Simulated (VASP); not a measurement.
Runs of VASP 6.6.1 on Ti. The structure is that of space group P6_3/mmc (No. 194), or close to it. The cells are those of the table. 

```csv
task,cell,k mesh,cutoff (eV),smearing,gap on the mesh (eV),pressure (GPa),relaxed volume (Å³/atom)
single point,"a = 2.865, b = 2.865, c = 4.546 Å, angles 90.0, 90.0, 120.0°, 2 atoms",18 × 18 × 8,520,fermi-dirac 0.15 eV,none,-0.2,-
single point,"a = 2.866, b = 2.866, c = 4.528 Å, angles 90.0, 90.0, 120.0°, 2 atoms",15 × 15 × 8,520,gaussian 0.1 eV,none,-0.2,-
relaxation of cell and atoms,"relaxed from a = 2.866, b = 2.866, c = 4.528 Å, angles 90.0, 90.0, 120.0°, 2 atoms",18 × 18 × 8,600,fermi-dirac 0.15 eV,none,0.0,16.14
relaxation of cell and atoms,"relaxed from a = 2.936, b = 2.936, c = 4.641 Å, angles 90.0, 90.0, 120.0°, 2 atoms",9 × 9 × 4,600,gaussian 0.1 eV,none,-0.1,(a)
relaxation of cell and atoms,"relaxed from a = 2.867, b = 2.867, c = 4.520 Å, angles 90.0, 90.0, 120.0°, 2 atoms",15 × 15 × 8,600,gaussian 0.1 eV,none,0.0,16.08
```

Alike in all rows: level LDA; potentials or basis VASP PAW LDA potentials, release 64 (Ti_sv); no spin polarisation.

Task: Fill in the values left out.

Result: (a) 16.09.

A gap of «none» marks levels without a gap at the run's occupations.

Wall time of the runs with 2 atoms in the input: LDA single point (2 runs), 39 to 56 s each; LDA cell relaxation (3 runs), 29 s to 13 min each. They ran on one MPI rank of AMD EPYC 9R45 (Zen 5). Launch command: `mpirun -np 1 vasp_std > vasp.out`. This isn't a like-for-like benchmark. The hosts were shared with other jobs.
